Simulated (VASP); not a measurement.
Wanted: the native input for a VASP 6.6.1 run.

- Task: single point
- Functional: PBEsol
- Dispersion: D3(BJ)
- Potentials or basis: VASP PAW PBE potentials, release 64 (Pt, Se)
- Cutoff: 500 eV
- k mesh: 12 × 12 × 8
- Occupations: gaussian, width 0.15 eV
- Spin: no spin polarisation
- Dipole correction: no
- Further INCAR settings: ALGO = Normal; EDIFF = 1e-06; NBANDS = 18

The structure of PtSe2 lies in POSCAR:

```
PtSe2
1.0
    3.7727397208      0.0000000000      0.0000000000
   -1.8863698604      3.2672884401      0.0000000000
    0.0000000000      0.0000000000      4.5469059115
Pt Se
1 2
Direct
    0.0000000000      0.0000000000      0.0000000000
    0.3333333333      0.6666666667      0.2937509639
    0.6666666667      0.3333333333      0.7062490361
```

This cell differs from its parent crystal: atoms shifted along a free coordinate, c/a of the conventional cell at fixed volume 1.2052.

These files were run (other wordings do the same):

INCAR

```
PREC = Accurate ; ENCUT = 500
EDIFF = 1E-6 ; ISMEAR = 0
SIGMA = 0.15 ; LREAL = F
LASPH = T ; NELM = 120
ALGO = Normal ; ISIF = 2
LWAVE = F ; LCHARG = T
GGA = PS ; IVDW = 12
LELF = T ; LVHAR = T
NBANDS = 18 ; GGA_COMPAT = F
```

KPOINTS

```
Automatic mesh
0
Gamma
  12 12 8
```

Potentials or basis: VASP PAW PBE potentials, release 64 (Pt, Se).

Command:

```sh
$ cat potpaw_PBE.64/Pt/POTCAR potpaw_PBE.64/Se/POTCAR > POTCAR
$ mpirun -np 1 vasp_std > vasp.out
```

Results of the run:

- Pressure: -5.2 GPa
- Largest force: 1.229 eV/Å
- Band gap on the k mesh: zero (bands 11 and 12 overlap by 0.46 eV)
- Dispersion energy per atom: -0.464 eV

Caveat: the cell stands under tension; the PAW data sets were made with another functional, which shifts forces and pressure a little; spin-orbit coupling is left out, which moves the levels of the heavy elements.

It used 92 s of CPU time on 1 thread of Intel Xeon 8481C, with other jobs on the host.
